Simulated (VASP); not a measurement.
# BN (P6_3mc) in VASP: vibrations by perturbation theory with PBE

Aim: the vibrations by perturbation theory of BN with PBE.

Program: VASP 6.6.1. These are calculated values, not measurements. Logs are shortened: lines on timing, memory, paths and dates and some standing lists are left out, and cuts for length are marked.

### 1 The cell of the first run

It takes space group P6_3mc (No. 186, hexagonal). Conventional cell: a = 2.536 Å, b = 2.536 Å, c = 4.199 Å, α = 90.00°, β = 90.00°, γ = 120.00°. Within 2.1 Å of B (site symmetry 3m) lie 4 N at 1.56 to 1.57 Å. N (site symmetry 3m) has 4 B at 1.56 to 1.57 Å within 2.1 Å.

### 2 Vibrations by perturbation theory, PBE

INCAR reads:

```
PREC = Accurate ; ENCUT = 600
EDIFF = 1E-8 ; ISMEAR = 0
SIGMA = 0.01 ; LREAL = F
LASPH = T ; NELM = 120
ALGO = Normal ; ISIF = 2
LWAVE = F ; LCHARG = T
GGA = PE ; NBANDS = 16
IBRION = 8 ; NSW = 1
GGA_COMPAT = F
```

KPOINTS reads:

```
regular mesh
0
Gamma
  8 8 4
```

POSCAR reads:

```
BN
1.0
    2.5360000000      0.0000000000      0.0000000000
   -1.2680000000      2.1962404200      0.0000000000
    0.0000000000      0.0000000000      4.1990000000
B N
2 2
Direct
    0.6666666700      0.3333333300      0.0000000000
    0.3333333300      0.6666666700      0.5000000000
    0.6666666700      0.3333333300      0.3750000000
    0.3333333300      0.6666666700      0.8750000000
```

Potentials or basis: VASP PAW PBE potentials, release 64 (B, N).

The run is started by

```console
> cat potpaw_PBE.64/B/POTCAR potpaw_PBE.64/N/POTCAR > POTCAR
> mpirun -np 1 vasp_std > vasp.out
```

OUTCAR:

```text
PREC = Accurate
   ENCUT = 600
   EDIFF = 1E-8
   ISMEAR = 0
   LREAL = F
   LASPH = T
   NELM = 120
   ISIF = 2
   GGA = PE
   IBRION = 8
   NSW = 1

 ion  position               nearest neighbor table
   1  0.667  0.333  0.000-   4 1.56   4 1.56   4 1.56   3 1.57
   2  0.333  0.667  0.500-   3 1.56   3 1.56   3 1.56   4 1.57
   3  0.667  0.333  0.375-   2 1.56   2 1.56   2 1.56   1 1.57
   4  0.333  0.667  0.875-   1 1.56   1 1.56   1 1.56   2 1.57

  LATTYP: Found a hexagonal cell.
 ALAT       =     2.5360000000
 C/A-ratio  =     1.6557570978

  Lattice vectors:

 A1 = (   2.5360000000,   0.0000000000,   0.0000000000)
 A2 = (  -1.2680000000,   2.1962404200,   0.0000000000)
 A3 = (   0.0000000000,   0.0000000000,   4.1990000000)

Analysis of symmetry for initial positions (statically):
=====================================================================
 Subroutine PRICEL returns:
 Original cell was already a primitive cell.

 Routine SETGRP: Setting up the symmetry group for a
 hexagonal supercell.

 Subroutine GETGRP returns: Found 12 space group operations
 (whereof  6 operations were pure point group operations)
 out of a pool of 24 trial point group operations.

The static configuration has the point symmetry C_3v.
 The point group associated with its full space group is C_6v.

Analysis of symmetry for dynamics (positions and initial velocities):
=====================================================================
 Subroutine PRICEL returns:
 Original cell was already a primitive cell.

 Routine SETGRP: Setting up the symmetry group for a
 hexagonal supercell.

 Subroutine GETGRP returns: Found 12 space group operations
 (whereof  6 operations were pure point group operations)
 out of a pool of 24 trial point group operations.

The dynamic configuration has the point symmetry C_3v.
 The point group associated with its full space group is C_6v.

 Subroutine INISYM returns: Found 12 space group operations
 (whereof  6 operations are pure point group operations),
 and found     1 'primitive' translations

----------------------------------------------------------------------------------------

                                     Primitive cell

  volume of cell :      23.3870

  direct lattice vectors                    reciprocal lattice vectors
     2.536000000  0.000000000  0.000000000     0.394321767  0.227661778  0.000000000
    -1.268000000  2.196240420  0.000000000     0.000000000  0.455323557  0.000000000
     0.000000000  0.000000000  4.199000000     0.000000000  0.000000000  0.238151941

  length of vectors
     2.536000000  2.535999997  4.199000000     0.455323556  0.455323557  0.238151941

  position of ions in fractional coordinates (direct lattice)
     0.666666670  0.333333330  0.000000000
     0.333333330  0.666666670  0.500000000
     0.666666670  0.333333330  0.375000000
     0.333333330  0.666666670  0.875000000

  ion indices of the primitive-cell ions
   primitive index   ion index
                 1           1
                 2           2
                 3           3
                 4           4

----------------------------------------------------------------------------------------

 KPOINTS: regular mesh

Automatic generation of k-mesh.
 Grid dimensions read from file:
 generate k-points for:    8    8    4

 Generating k-lattice:

  Cartesian coordinates                     Fractional coordinates (reciprocal lattice)
     0.049290221  0.028457722  0.000000000     0.125000000  0.000000000  0.000000000
     0.000000000  0.056915445  0.000000000     0.000000000  0.125000000  0.000000000
     0.000000000  0.000000000  0.059537985     0.000000000  0.000000000  0.250000000

  Length of vectors
     0.056915445  0.056915445  0.059537985

  Shift w.r.t. Gamma in fractional coordinates (k-lattice)
[... 69 lines left out ...]
   IALGO  =     38    algorithm
   IMIX   =      4    mixing-type and parameters
     AMIX     =   0.40;   BMIX     =  1.00
     AMIX_MAG =   1.60;   BMIX_MAG =  1.00
  volume/ion in A,a.u.               =       5.85        39.46
  Fermi-wavevector in a.u.,A,eV,Ry     =   1.442524  2.725976 28.312044  2.080877
  Thomas-Fermi vector in A             =   2.561035
   LORBIT       =      0    0 simple, 1 ext, 2 COOP (PROOUT), +10 PAW based schemes
   GGA     = PE    functional components
   LHFCALC =     F    Hartree Fock is set to
   AEXX    =    0.0000 exact exchange contribution
   IVDW    =     0    specifies the selected vdW correction
   LEPSILON=     F    determine dielectric tensor
   LRPA    =     F    only Hartree local field effects (RPA)
 non-spin polarized calculation
 Gauss-broadening in eV      SIGMA  =   0.01
  energy-cutoff  :      600.00
  volume of cell :       23.39
 maximum number of plane-waves:       795
   NGX = 11   NGY = 11   NGZ = 17

--------------------------------------- Ionic step        1  -------------------------------------------

 number of electron      16.0000003 magnetization

 Free energy of the ion-electron system (eV)
  ---------------------------------------------------
  ext. energy  EPLUGINS =         0.00000000
  ---------------------------------------------------
  free energy    TOTEN  =       -34.82617963 eV

  energy without entropy =      -34.82617963  energy(sigma->0) =      -34.82617963

 E-fermi :   7.7228     XC(G=0): -12.8633

 val. band max:        7.6802977802   @ k =   0.0000   0.0000   0.0000
 cond. band min:      13.2014547269   @ k =   0.3750   0.2500   0.0000
 fundamental gap:      5.5211569468
 Fermi energy:         7.7227960634

 k-point     1 :       0.0000    0.0000    0.0000
  band No.  band energies     occupation
      1     -12.8383      2.00000
      2      -8.6447      2.00000
      3      -3.3278      2.00000
      4       5.5458      2.00000
      5       5.5458      2.00000
      6       7.4319      2.00000
[... 433 lines left out ...]
      3      -1.0821      2.00000
      4      -1.0821      2.00000
      5       3.8246      2.00000
      6       3.8246      2.00000
[... 8 lines left out ...]
     15      23.9046      0.00000
     16      23.9046      0.00000

 [... further k-points ...]

------------------------ aborting loop because EDIFF is reached ----------------------------------------

  FORCE on cell =-STRESS in cart. coord.  units (eV):
  Direction    XX          YY          ZZ          XY          YZ          ZX
  --------------------------------------------------------------------------------------
  -------------------------------------------------------------------------------------
  Total        1.2259158      1.2259158      1.0478036      0.0000000      0.0000000      0.0000000
  in kB       83.9839360     83.9839357     71.7819868      0.0000000      0.0000000      0.0000000
  external PRESSURE =      79.9166195 kB  Pullay stress =       0.0000000 kB

 VOLUME and BASIS-vectors are now :
 -----------------------------------------------------------------------------
  energy-cutoff  :      600.00
  volume of cell :       23.39
      direct lattice vectors                 reciprocal lattice vectors
     2.536000000  0.000000000  0.000000000     0.394321767  0.227661778  0.000000000
    -1.268000000  2.196240420  0.000000000     0.000000000  0.455323557  0.000000000
     0.000000000  0.000000000  4.199000000     0.000000000  0.000000000  0.238151941

 POSITION                                       TOTAL-FORCE (eV/Angst)
 -----------------------------------------------------------------------------------
      1.26800      0.73208      0.00000        -0.000000      0.000000      0.056989
     -0.00000      1.46416      2.09950         0.000000      0.000000      0.056989
      1.26800      0.73208      1.57462         0.000000      0.000000     -0.056989
     -0.00000      1.46416      3.67413        -0.000000      0.000000     -0.056989
 -----------------------------------------------------------------------------------
    total drift:                                0.000001     -0.000000     -0.000055

  FREE ENERGIE OF THE ION-ELECTRON SYSTEM (eV)
  ---------------------------------------------------
  free  energy   TOTEN  =       -34.8261796328 eV

  energy  without entropy=      -34.8261796328  energy(sigma->0) =      -34.82617963

[... ionic steps 2 to 9 ...]

--------------------------------------- Ionic step       10  -------------------------------------------

------------------------ aborting loop because EDIFF is reached ----------------------------------------

[... ionic steps 11 to 11 ...]

--------------------------------------- Ionic step       12  -------------------------------------------

 Free energy of the ion-electron system (eV)
  ---------------------------------------------------
  ---------------------------------------------------
  free energy    TOTEN  =        -0.25924832 eV

  energy without entropy =       -0.25924832

------------------------ aborting loop because EDIFF is reached ----------------------------------------

 INTERNAL STRAIN TENSOR  FOR ION    3  DIRECTION 3   (eV/Angst):
 -----------------------------------------------------------------------------
     1.72215  0.00000 -0.00000
     0.00000  1.72215  0.00000
    -0.00000  0.00000 -0.71459

 INTERNAL STRAIN TENSOR FOR ION    4 for displacements in x,y,z  (eV/Angst):
          X           Y           Z          XY          YZ          ZX
  --------------------------------------------------------------------------------
  x     0.00000     0.00000     0.00000    -5.29671     0.00000     2.81045
  y    -5.29671     5.29671     0.00000     0.00000     3.03693    -0.00000
  z     1.72215     1.72215    -0.71459     0.00000     0.00000     0.00000

 SECOND DERIVATIVES (NOT SYMMETRIZED)
 ------------------------------------
               1X          1Y          1Z          2X          2Y          2Z          3X          3Y          3Z          4X          4Y          4Z
  1X   -25.989069   -0.000000    0.000000    0.167955    0.000000    0.000000    4.813228   -0.000000    0.000000   21.007885   -0.000000   -0.000000
  1Y    -0.000000  -25.989068    0.000000    0.000000    0.167955    0.000000   -0.000000    4.813228    0.000000    0.000000   21.007885    0.000000
  1Z     0.000000    0.000000  -35.612489    0.000000    0.000000   11.853148    0.000000   -0.000000    9.079117   -0.000000   -0.000000   14.680223
  2X     0.167955    0.000000    0.000000  -25.989069   -0.000000    0.000000   21.007885   -0.000000    0.000000    4.813228   -0.000000   -0.000000
  2Y     0.000000    0.167955   -0.000000   -0.000000  -25.989068    0.000000   -0.000000   21.007885    0.000000    0.000000    4.813228    0.000000
  2Z     0.000000    0.000000   11.853148    0.000000    0.000000  -35.612489    0.000000   -0.000000   14.680223    0.000000    0.000000    9.079117
  3X     4.821030   -0.000000    0.000000   21.002549    0.000000   -0.000000  -26.299926   -0.000000    0.000000    0.476347    0.000000    0.000000
  3Y    -0.000000    4.821030    0.000000    0.000000   21.002548    0.000000   -0.000000  -26.299926    0.000000    0.000000    0.476347    0.000000
  3Z     0.000000    0.000000    8.931854    0.000000   -0.000000   14.830109   -0.000000    0.000000  -38.311739    0.000000   -0.000000   14.549777
  4X    21.002549    0.000000   -0.000000    4.821030   -0.000000    0.000000    0.476347    0.000000    0.000000  -26.299926    0.000000    0.000000
  4Y     0.000000   21.002548    0.000000   -0.000000    4.821030   -0.000000   -0.000000    0.476347   -0.000000    0.000000  -26.299926    0.000000
  4Z    -0.000000    0.000000   14.830109   -0.000000   -0.000000    8.931854    0.000000    0.000000   14.549777    0.000000    0.000000  -38.311739

 Eigenvectors and eigenvalues of the dynamical matrix
 ----------------------------------------------------

   1 f  =   33.684006 THz   211.642854 2PiTHz 1123.577512 cm-1   139.305794 meV
             X         Y         Z           dx          dy          dz
      1.268000  0.732080  0.000000     0.000000   -0.000000   -0.622421
     -0.000000  1.464160  2.099500     0.000000   -0.000000    0.622421
      1.268000  0.732080  1.574625    -0.000000    0.000000   -0.335548
     -0.000000  1.464160  3.674125    -0.000000    0.000000    0.335548
[... 71 lines left out ...]
  12 f/i=    0.000844 THz     0.005303 2PiTHz    0.028153 cm-1     0.003490 meV
             X         Y         Z           dx          dy          dz
      1.268000  0.732080  0.000000     0.000000    0.000000    0.466767
     -0.000000  1.464160  2.099500     0.000000    0.000000    0.466767
      1.268000  0.732080  1.574625     0.000000    0.000000    0.531157
     -0.000000  1.464160  3.674125     0.000000    0.000000    0.531157

--------------------------------------------------------------------------------------------------------

 ELASTIC MODULI CONTR FROM IONIC RELAXATION (kBar)
 Direction    XX          YY          ZZ          XY          YZ          ZX
 --------------------------------------------------------------------------------
 XX        -161.9063    127.7484      7.0742      0.0000      0.0000     -0.0000
 YY         127.7484   -161.9063      7.0742     -0.0000     -0.0000      0.0000
 ZZ           7.0742      7.0742     -2.9302      0.0000      0.0000     -0.0000
 XY           0.0000     -0.0000      0.0000   -144.8273     -0.0000     -0.0000
 YZ          -0.0000     -0.0000      0.0000     -0.0000    -47.9114      0.0000
 ZX          -0.0000      0.0000     -0.0000      0.0000      0.0000    -40.0586
 --------------------------------------------------------------------------------
```

It took 3.1 min on 1 thread of Intel Xeon 8481C, shared host; peak memory 0.26 GiB.

Results:

```yaml
Highest_phonon_frequency_at_Γ_LO-TO_splitting_left_out: 1124 cm⁻¹
```

Phonon frequencies in cm⁻¹ (negative: imaginary):
| q point | frequencies |
| --- | --- |
| (0.000, 0.000, 0.000) | 0 0 0 474 474 976 976 979 1029 1073 1073 1124 |

Caveat: the k points lie up to 0.37 Å⁻¹ apart; the cell stands under pressure or tension, which shifts response properties.
